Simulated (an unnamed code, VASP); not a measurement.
**One calculation of TlPt, two programs**

```
Tl Pt
1.0
     6.26124    0.00000    0.00000
    -3.13062    5.42239    0.00000
     0.00000    0.00000    4.06300
Tl Pt
3 3
Cartesian
  -1.5653 2.7112 0.0000
  3.1306 0.0000 0.0000
  1.5653 2.7112 0.0000
  0.0000 0.0000 0.0000
  3.1306 1.8075 2.0315
  0.0000 3.6149 2.0315
```

Alike in both runs: functional PBEsol; k mesh 6 × 6 × 10; occupations gaussian, width 0.1 eV; no spin polarisation.

The unnamed code relaxed the structure, and its values are those at the end. VASP's run is a single point on that final structure, the one shown.

```csv
,VASP,unnamed code
version,VASP 6.6.1,unnamed code
potentials or method,"VASP PAW PBE potentials, release 64 (Tl_d, Pt)","scalar-relativistic, plane waves, PAW"
plane-wave cutoff (eV),520,420
valence electrons in the cell,69,93
```

```csv
,VASP,unnamed code,unnamed code less VASP
gap on the k mesh at the Fermi level (eV),none,none,-
pressure (GPa),0.0,0.0,-0.02
```

VASP's potentials were made for PBE, not for PBEsol. A gap of «none» marks a metal or a gap that the smearing closes. With one functional, cell and mesh, what is left measures potentials, basis and numerics. VASP's potentials hold 69 valence electrons a cell and the unnamed code's 93, so a difference there can come from the potentials and not from the codes.

Neither program's run includes spin-orbit coupling.

How long it took:

- unnamed code: 36 s of wall time on 2 threads of an Intel Xeon 6975P-C (Granite Rapids), started by `dft run input.yaml --threads 2 --pin off --max-ram 5120MiB --backend cpu --events-out ev --progress --plain --runs-dir out`.

Each time is that of a single run on a shared host, so it is rough. The unnamed code's time covers its whole relaxation, of 8 steps. The unnamed code was a development build.
